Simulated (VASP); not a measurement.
Crystal: CdGeAs2.

```
Cd As Ge
1.0
    -2.98887    2.98887    5.66430
     2.98887   -2.98887    5.66430
     2.98887    2.98887   -5.66430
Cd As Ge
2 4 2
Direct
  0.50000 0.50000 0.00000
  0.25000 0.75000 0.50000
  0.09622 0.12500 0.47122
  0.37500 0.90378 0.02878
  0.65378 0.62500 0.52878
  0.87500 0.34622 0.97122
  0.75000 0.25000 0.50000
  0.00000 0.00000 0.00000
```

Base run:

| Property | Result |
| --- | --- |
| Program | VASP 6.6.1 |
| Functional | PBE |
| Potentials or basis | VASP PAW PBE potentials, release 64 (Cd, As, Ge_d) |
| Cutoff | 520 eV |
| k mesh | 6 × 6 × 6 |
| Occupations | fermi-dirac, width 0.05 eV |
| Spin | no spin polarisation |

Its results: band gap on the k mesh 0.19 eV (least direct gap 0.21 eV); pressure 2.4 GPa; largest force 0.134 eV/Å.

Question: The run is repeated on the same cell with these changes: functional from PBE to r2SCAN. What comes out?

Answer: Band gap on the k mesh 0.08 eV; pressure 0.1 GPa; largest force 0.004 eV/Å.

Caveats: semilocal functionals underestimate gaps, and a narrow one can read as zero; the PAW data sets were made with another functional, which shifts forces and pressure a little (at least some runs).

A k mesh can miss the band edges.

Wall-clock times with 8 atoms in the input: r2SCAN single point, 14 min on one MPI rank of Intel Xeon Platinum 8488C (Sapphire Rapids); PBE single point, 15 min on one MPI rank of AMD EPYC 7571. Launch command: `mpirun -np 1 vasp_std > vasp.out`. This isn't a like-for-like benchmark. The hosts were shared with other jobs.
